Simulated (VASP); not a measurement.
# CaO (Fm-3m) in VASP: notebook, part 2 of 2

VASP 6.6.1. The steps go on from the part before.

### 3 Single point, PBEsol

This run uses another cell than the first one, of 13.54 Å³/atom.

INCAR reads:

```
PREC = Accurate ; ENCUT = 600
EDIFF = 1E-6 ; ISMEAR = 0
SIGMA = 0.02 ; LREAL = False
LASPH = True ; NELM = 120
ALGO = Normal ; ISIF = 2
LWAVE = False ; LCHARG = False
GGA = PS ; NBANDS = 15
GGA_COMPAT = False
```

KPOINTS reads:

```
regular mesh
0
Gamma
  8 8 8
```

POSCAR reads:

```
CaO
1.0
    0.0000000000      2.3835809375      2.3835809375
    2.3835809375      0.0000000000      2.3835809375
    2.3835809375      2.3835809375      0.0000000000
Ca O
1 1
Direct
    0.0000000000      0.0000000000      0.0000000000
    0.5000000000      0.5000000000      0.5000000000
```

Potentials or basis: VASP PAW PBE potentials, release 64 (Ca_sv, O).

Run with:

```console
$ cat potpaw_PBE.64/Ca_sv/POTCAR potpaw_PBE.64/O/POTCAR > POTCAR
$ mpirun -np 1 vasp_std > vasp.out
```

OUTCAR:

```text
PREC = Accurate
   ENCUT = 600
   EDIFF = 1E-6
   ISMEAR = 0
   LREAL = False
   LASPH = True
   NELM = 120
   ISIF = 2
   GGA = PS

 ion  position               nearest neighbor table
   1  0.000  0.000  0.000-   2 2.38   2 2.38   2 2.38   2 2.38   2 2.38   2 2.38
   2  0.500  0.500  0.500-   1 2.38   1 2.38   1 2.38   1 2.38   1 2.38   1 2.38

  LATTYP: Found a face centered cubic cell.
 ALAT       =     4.7671618750

  Lattice vectors:

 A1 = (   0.0000000000,   2.3835809375,   2.3835809375)
 A2 = (   2.3835809375,   0.0000000000,   2.3835809375)
 A3 = (   2.3835809375,   2.3835809375,   0.0000000000)

Analysis of symmetry for initial positions (statically):
=====================================================================
 Subroutine PRICEL returns:
 Original cell was already a primitive cell.

 Routine SETGRP: Setting up the symmetry group for a
 face centered cubic supercell.

 Subroutine GETGRP returns: Found 48 space group operations
 (whereof 48 operations were pure point group operations)
 out of a pool of 48 trial point group operations.

The static configuration has the point symmetry O_h .

Analysis of symmetry for dynamics (positions and initial velocities):
=====================================================================
 Subroutine PRICEL returns:
 Original cell was already a primitive cell.

 Routine SETGRP: Setting up the symmetry group for a
 face centered cubic supercell.

 Subroutine GETGRP returns: Found 48 space group operations
 (whereof 48 operations were pure point group operations)
 out of a pool of 48 trial point group operations.

The dynamic configuration has the point symmetry O_h .

 Subroutine INISYM returns: Found 48 space group operations
 (whereof 48 operations are pure point group operations),
 and found     1 'primitive' translations

----------------------------------------------------------------------------------------

                                     Primitive cell

  volume of cell :      27.0844

  direct lattice vectors                    reciprocal lattice vectors
     0.000000000  2.383580938  2.383580938    -0.209768417  0.209768417  0.209768417
     2.383580938  0.000000000  2.383580938     0.209768417 -0.209768417  0.209768417
     2.383580938  2.383580938  0.000000000     0.209768417  0.209768417 -0.209768417

  length of vectors
     3.370892489  3.370892489  3.370892489     0.363329556  0.363329556  0.363329556

  position of ions in fractional coordinates (direct lattice)
     0.000000000  0.000000000  0.000000000
     0.500000000  0.500000000  0.500000000

  ion indices of the primitive-cell ions
   primitive index   ion index
                 1           1
                 2           2

----------------------------------------------------------------------------------------

 KPOINTS: regular mesh

Automatic generation of k-mesh.
 Grid dimensions read from file:
 generate k-points for:    8    8    8

 Generating k-lattice:

  Cartesian coordinates                     Fractional coordinates (reciprocal lattice)
    -0.026221052  0.026221052  0.026221052     0.125000000  0.000000000  0.000000000
     0.026221052 -0.026221052  0.026221052     0.000000000  0.125000000  0.000000000
     0.026221052  0.026221052 -0.026221052     0.000000000  0.000000000  0.125000000

  Length of vectors
[... 38 lines left out ...]
   number of dos      NEDOS =    301   number of ions     NIONS =      2
   total plane-waves  NPLWV =  21952
   dimension x,y,z NGX =    28 NGY =   28 NGZ =   28
   dimension x,y,z NGXF=    56 NGYF=   56 NGZF=   56
   ions per type =               1   1
   NGX,Y,Z   is equivalent  to a cutoff of  13.81, 13.81, 13.81 a.u.
   NGXF,Y,Z  is equivalent  to a cutoff of  27.62, 27.62, 27.62 a.u.
 SYSTEM =  unknown system
   PREC   = accura    normal or accurate (medium, high low for compatibility)
   ISTART =      0    job   : 0-new  1-cont  2-samecut
   ICHARG =      2    charge: 1-file 2-atom 10-const
   ISPIN  =      1    spin polarized calculation?
   LNONCOLLINEAR =      F non collinear calculations
   LSORBIT =      F    spin-orbit coupling
   LASPH  =      T    aspherical Exc in radial PAW
   ENCUT  =  600.0 eV  44.10 Ry    6.64 a.u.   6.73  6.73  6.73*2*pi/ulx,y,z
   NELM   =    120;   NELMIN=  2; NELMDL= -5     # of ELM steps
   EDIFF  = 0.1E-05   stopping-criterion for ELM
   LREAL  =      F    real-space projection
   EDIFFG = 0.1E-04   stopping-criterion for IOM
   NSW    =      0    number of steps for IOM
   IBRION =     -1    ionic relax: 0-MD 1-quasi-New 2-CG
   NFREE  =      0    steps in history (QN), initial steepest desc. (CG)
   ISIF   =      2    stress and relaxation
   ISYM   =      2    0-nonsym 1-usesym 2-fastsym
   POTIM  = 0.5000    time-step for ionic-motion
   TEBEG  =    0.0;   TEEND  =   0.0 temperature during run
   PSTRESS=    0.0 pullay stress
   NELECT =      16.0000    total number of electrons
   NUPDOWN=      -1.0000    fix difference up-down
   EMIN   =  10.00;   EMAX   =-10.00  energy-range for DOS
   EFERMI =   0.00;   METHOD = LEGACY
   ISMEAR =     0;   SIGMA  =   0.02  broadening in eV -4-tet -1-fermi 0-gaus
   EFERMI_NEDOS =   21; number of points for ismear=-14 and -15
   IALGO  =     38    algorithm
   IMIX   =      4    mixing-type and parameters
     AMIX     =   0.40;   BMIX     =  1.00
     AMIX_MAG =   1.60;   BMIX_MAG =  1.00
  volume/ion in A,a.u.               =      13.54        91.39
  Fermi-wavevector in a.u.,A,eV,Ry     =   1.373646  2.595815 25.672890  1.886904
  Thomas-Fermi vector in A             =   2.499144
   LORBIT       =      0    0 simple, 1 ext, 2 COOP (PROOUT), +10 PAW based schemes
   GGA     = PS    functional components
   LHFCALC =     F    Hartree Fock is set to
   AEXX    =    0.0000 exact exchange contribution
   IVDW    =     0    specifies the selected vdW correction
   LEPSILON=     F    determine dielectric tensor
   LRPA    =     F    only Hartree local field effects (RPA)
 non-spin polarized calculation
 Gauss-broadening in eV      SIGMA  =   0.02
  energy-cutoff  :      600.00
  volume of cell :       27.08
 maximum number of plane-waves:       934
   NGX = 13   NGY = 13   NGZ = 13

 number of electron      15.9999997 magnetization

 Free energy of the ion-electron system (eV)
  ---------------------------------------------------
  ext. energy  EPLUGINS =         0.00000000
  ---------------------------------------------------
  free energy    TOTEN  =       -13.41322717 eV

  energy without entropy =      -13.41322717  energy(sigma->0) =      -13.41322717

 E-fermi :   2.5598     XC(G=0): -10.8587

 val. band max:        2.3350393152   @ k =   0.0000   0.0000   0.0000
 cond. band min:       5.8571446627   @ k =   0.5000   0.5000   0.0000
 fundamental gap:      3.5221053475
 Fermi energy:         2.5597673212

 k-point     1 :       0.0000    0.0000    0.0000
  band No.  band energies     occupation
      1     -34.9529      2.00000
      2     -15.7750      2.00000
      3     -15.7750      2.00000
      4     -15.7750      2.00000
      5     -13.1576      2.00000
      6       2.3350      2.00000
      7       2.3350      2.00000
      8       2.3350      2.00000
      9       7.0985      0.00000
     10       8.5852      0.00000
     11       8.5852      0.00000
     12       8.5852      0.00000
     13      10.1660      0.00000
     14      10.1660      0.00000
[... 401 lines left out ...]
      2     -16.7923      2.00000
      3     -16.0440      2.00000
      4     -15.9158      2.00000
      5     -12.1277      2.00000
      6       0.2025      2.00000
      7       1.1647      2.00000
      8       1.2288      2.00000
      9       9.1353      0.00000
     10       9.1987      0.00000
     11      11.2654      0.00000
     12      11.4678      0.00000
     13      12.7910      0.00000
     14      14.4407      0.00000
     15      16.4071      0.00000

 [... further k-points ...]

------------------------ aborting loop because EDIFF is reached ----------------------------------------

  FORCE on cell =-STRESS in cart. coord.  units (eV):
  Direction    XX          YY          ZZ          XY          YZ          ZX
  --------------------------------------------------------------------------------------
  -------------------------------------------------------------------------------------
  Total        0.0890571      0.0890571      0.0890571      0.0000000      0.0000000      0.0000000
  in kB        5.2681657      5.2681657      5.2681657      0.0000000      0.0000000      0.0000000
  external PRESSURE =       5.2681657 kB  Pullay stress =       0.0000000 kB

 VOLUME and BASIS-vectors are now :
 -----------------------------------------------------------------------------
  energy-cutoff  :      600.00
  volume of cell :       27.08
      direct lattice vectors                 reciprocal lattice vectors
     0.000000000  2.383580938  2.383580938    -0.209768417  0.209768417  0.209768417
     2.383580938  0.000000000  2.383580938     0.209768417 -0.209768417  0.209768417
     2.383580938  2.383580938  0.000000000     0.209768417  0.209768417 -0.209768417

 POSITION                                       TOTAL-FORCE (eV/Angst)
 -----------------------------------------------------------------------------------
      0.00000      0.00000      0.00000         0.000000      0.000000      0.000000
      2.38358      2.38358      2.38358         0.000000     -0.000000     -0.000000
 -----------------------------------------------------------------------------------
    total drift:                                0.000000      0.000000      0.000000

  FREE ENERGIE OF THE ION-ELECTRON SYSTEM (eV)
  ---------------------------------------------------
  free  energy   TOTEN  =       -13.4132271713 eV

  energy  without entropy=      -13.4132271713  energy(sigma->0) =      -13.41322717
```

stdout:

```text
POSCAR found type information on POSCAR CaO
 POSCAR found :  2 types and       2 ions
 scaLAPACK will be used
 -----------------------------------------------------------------------------
|                                                                             |
|                                                                             |
|     You enforced a specific xc type in the INCAR file but a different       |
|     I HOPE YOU KNOW WHAT YOU ARE DOING!                                     |
|                                                                             |
 -----------------------------------------------------------------------------

 LDA part: xc-table for (Slater+PW92), standard interpolation
 POSCAR, INCAR and KPOINTS ok, starting setup
 FFT: planning ... GRIDC
 FFT: planning ... GRID_SOFT
 FFT: planning ... GRID
 WAVECAR not read
 entering main loop
```

Wall time 23 s (1 thread of Intel Xeon 8259CL, shared host); peak memory 0.16 GiB.

What came out:

| Property | Result |
| --- | --- |
| Free energy | -13.4132 eV |
| Pressure | 0.5 GPa |
| Band gap on the k mesh | 3.52 eV (least direct gap 3.89 eV) |

Caveat: the PAW data sets were made with another functional, which shifts forces and pressure a little. A k mesh can miss the band edges.

### 4 Single point, PBEsol

This run uses another cell than the first one, of 13.54 Å³/atom.

INCAR reads:

```
SYSTEM = CaO
  ALGO = Normal
  EDIFF = 1E-6
  ENCUT = 600
  GGA = PS
  GGA_COMPAT = .FALSE.
  ISIF = 2
  ISMEAR = 0
  LASPH = .TRUE.
  LCHARG = .TRUE.
  LELF = .TRUE.
  LREAL = .FALSE.
  LVHAR = .TRUE.
  LWAVE = .FALSE.
  NBANDS = 15
  NELM = 120
  PREC = Accurate
  SIGMA = 0.02
```

KPOINTS reads:

```
k-points
0
G
  8 8 8
  0 0 0
```

POSCAR is that of step 3.

Run with:

```console
$ cat potpaw_PBE.64/Ca_sv/POTCAR potpaw_PBE.64/O/POTCAR > POTCAR
$ mpirun -np 1 vasp_std > vasp.out
```

It took 30 s on 1 thread of Intel Xeon 8259CL, shared host; peak memory 0.16 GiB.

It converged, with:

| Quantity | Value |
| --- | --- |
| Free energy | -13.4132 eV |
| Pressure | 0.5 GPa |
| Band gap on the k mesh | 3.52 eV (least direct gap 3.89 eV) |

Levels at points of the mesh, in eV from the valence-band top:
```csv
k point,band 4,band 5,band 6,band 7,band 8,band 9,band 10,band 11,band 12,band 13
"(0.00, 0.00, 0.00)",-18.11,-15.49,0.00,0.00,0.00,4.76,6.25,6.25,6.25,7.83
"(0.50, 0.00, 0.00)",-18.17,-14.14,-2.75,-1.27,-1.27,7.13,8.51,8.51,8.52,10.68
"(0.50, 0.50, 0.00)",-18.37,-15.25,-1.31,-0.37,-0.37,3.52,8.23,9.07,9.76,9.76
```

Caveat: the PAW data sets were made with another functional, which shifts forces and pressure a little. A k mesh can miss the band edges.

### 5 Relaxation of cell and atoms, PBEsol

INCAR reads:

```
PREC = Accurate ; ENCUT = 600
EDIFF = 1E-7 ; ISMEAR = 0
SIGMA = 0.02 ; LREAL = False
LASPH = True ; NELM = 120
ALGO = Normal ; ISIF = 3
LWAVE = False ; LCHARG = False
GGA = PS ; IBRION = 2
NSW = 100 ; EDIFFG = -0.002
GGA_COMPAT = False ; NELMIN = 4
```

KPOINTS reads:

```
regular mesh
0
Gamma
  8 8 8
```

POSCAR reads:

```
CaO
1.0
    0.0000000000      2.4035557000      2.4035557000
    2.4035557000      0.0000000000      2.4035557000
    2.4035557000      2.4035557000      0.0000000000
Ca O
1 1
Direct
    0.0000000000      0.0000000000      0.0000000000
    0.5000000000      0.5000000000      0.5000000000
```

Run with:

```console
$ cat potpaw_PBE.64/Ca_sv/POTCAR potpaw_PBE.64/O/POTCAR > POTCAR
$ mpirun -np 1 vasp_std > vasp.out
```

It took 56 s on 1 thread of Intel Xeon 8259CL, shared host; peak memory 0.17 GiB.

Results (log left out):

```yaml
Free_energy: -13.4145 eV
Relaxed_volume: 13.61 Å³/atom
Relaxed_cell: a = 3.376 Å, b = 3.376 Å, c = 3.376 Å, α = 60.00°, β = 60.00°, γ = 60.00°
Space_group_after_relaxing_to_0.1_Å: Fm-3m (No. 225)
Energy_gained_by_relaxing: 2.0 meV/atom
Ionic_steps: 3
Pressure_after_relaxing: 0.0 GPa
Band_gap_on_the_k_mesh: 3.53 eV (least direct gap 3.90 eV)
```

The path:
| step | energy change (eV) | largest force (eV/Å) | pressure (GPa) | volume (Å³) |
| --- | --- | --- | --- | --- |
| 1 | 0.0000 | 0.0000 | -2.23 | 27.77 |
| 2 | -0.0033 | 0.0000 | 0.93 | 27.00 |
| 3 | -0.0040 | 0.0000 | 0.00 | 27.21 |

Final structure:
```
Ca O
1.0
     0.00000    2.38736    2.38736
     2.38736    0.00000    2.38736
     2.38736    2.38736    0.00000
Ca O
1 1
Direct
  0.00000 0.00000 0.00000
  0.50000 0.50000 0.50000
```

Levels at points of the mesh, in eV from the valence-band top:
```
           k point  band 5  band 6  band 7  band 8  band 9  band 10  band 11  band 12
(0.00, 0.00, 0.00)  -15.48    0.00    0.00    0.00    4.73     6.24     6.24     6.24
(0.50, 0.00, 0.00)  -14.16   -2.74   -1.26   -1.26    7.11     8.48     8.48     8.48
(0.50, 0.50, 0.00)  -15.24   -1.31   -0.37   -0.37    3.53     8.19     9.04     9.73
```

Caveat: the PAW data sets were made with another functional, which shifts forces and pressure a little. A k mesh can miss the band edges.

### 6 Summary

| task | cell | k mesh | smearing | gap on the mesh (eV) | pressure (GPa) |
| --- | --- | --- | --- | --- | --- |
| single point | a = 3.399 Å, angles 60.0°, 2 atoms | 6 × 6 × 6 | gaussian 0.1 eV | 3.53 | -2.3 |
| single point | a = 3.371 Å, angles 60.0°, 2 atoms | 8 × 8 × 8 | gaussian 0.02 eV | 3.52 | 0.5 |
| relaxation of cell and atoms | relaxed from a = 3.399 Å, angles 60.0°, 2 atoms | 8 × 8 × 8 | gaussian 0.02 eV | 3.53 | 0.0 |

Alike in all rows: level PBEsol; potentials or basis VASP PAW PBE potentials, release 64 (Ca_sv, O); no spin polarisation; cutoff (eV) 600.

Caveats: the PAW data sets were made with another functional, which shifts forces and pressure a little.

Total energies depend on the potentials used, so only differences within one code and one set of settings carry meaning.
